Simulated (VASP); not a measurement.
Set up this calculation in VASP 6.6.1, as the native input.

```yaml
Task: molecular dynamics
Functional: PBE
Potentials_or_basis: VASP PAW PBE potentials, release 64 (Si, Ni)
Cutoff: 520 eV
k_mesh: 1 × 1 × 1, shifted
Occupations: fermi-dirac, width 0.05 eV
Spin: no spin polarisation
Dipole_correction: no
Further_INCAR_settings: LREAL = Auto; ALGO = Normal; EDIFF = 1e-05; NBANDS = 78; ISYM = 0; IBRION = 0; POTIM = 3.0; NSW = 40
```

The structure of Si5Ni lies in POSCAR:

```
Si5Ni
1.0
    7.1614510000     -0.0505580000     -0.0272950000
   -0.0505580000      7.1365650000     -0.2213880000
   -0.0272950000     -0.2213880000      7.0643700000
Si Ni
20 4
Direct
    0.7029151037      0.3933346869      0.8011435894
    0.3385808584      0.3310047677      0.8853343659
    0.8120058087      0.8695377456      0.3982166149
    0.4232447787      0.5698303213      0.1461046877
    0.7727047263      0.4710934004      0.0997030146
    0.8346574492      0.2396495971      0.4809075950
    0.9477072950      0.8430691801      0.0966098270
    0.4529392568      0.1168825892      0.5882925052
    0.8173086260      0.7991899040      0.8144885841
    0.7777388291      0.1456529822      0.1356866241
    0.9128221762      0.1248508835      0.7965892179
    0.0898505458      0.1817249334      0.1738290225
    0.1696222614      0.6462965634      0.7425169921
    0.1875682270      0.2971271660      0.5358491953
    0.4432903444      0.7802226685      0.8812119523
    0.5190458219      0.9524918782      0.3188314021
    0.1452671717      0.9070211472      0.4911679913
    0.4832614283      0.5638320650      0.5649589906
    0.8755574685      0.5896339019      0.5584614109
    0.1006093768      0.5287288176      0.0722724703
    0.2213397974      0.5735172864      0.3880426613
    0.5613985079      0.0829102312      0.9038732432
    0.2731062923      0.8672482726      0.1551649376
    0.2379870022      0.0359750137      0.8038037712
```

One way to write it, as run:

INCAR

```
ALGO = Normal
EDIFF = 1E-5
ENCUT = 520
GGA = PE
IBRION = 0
ISIF = 2
ISMEAR = -1
ISYM = 0
LANGEVIN_GAMMA = 15 15
LASPH = True
LCHARG = False
LREAL = Auto
LWAVE = False
MDALGO = 3
NBANDS = 78
NELM = 80
NELMIN = 4
NSW = 40
POTIM = 3.0
PREC = Accurate
RANDOM_SEED = 40260 0 0
SIGMA = 0.05
TEBEG = 300.0
TEEND = 300.0
```

KPOINTS

```
Automatic mesh
0
Gamma
  1 1 1
  0.25 0.25 0.25
```

Potentials or basis: VASP PAW PBE potentials, release 64 (Si, Ni).

The run is started by

```bash
$ cat potpaw_PBE.64/Si/POTCAR potpaw_PBE.64/Ni/POTCAR > POTCAR
$ mpirun -np 1 vasp_std > vasp.out
```

It took 16 min on 1 thread of Intel(R) Xeon(R) 6975P-C (Granite Rapids), on a shared host, peak memory 0.45 GiB.
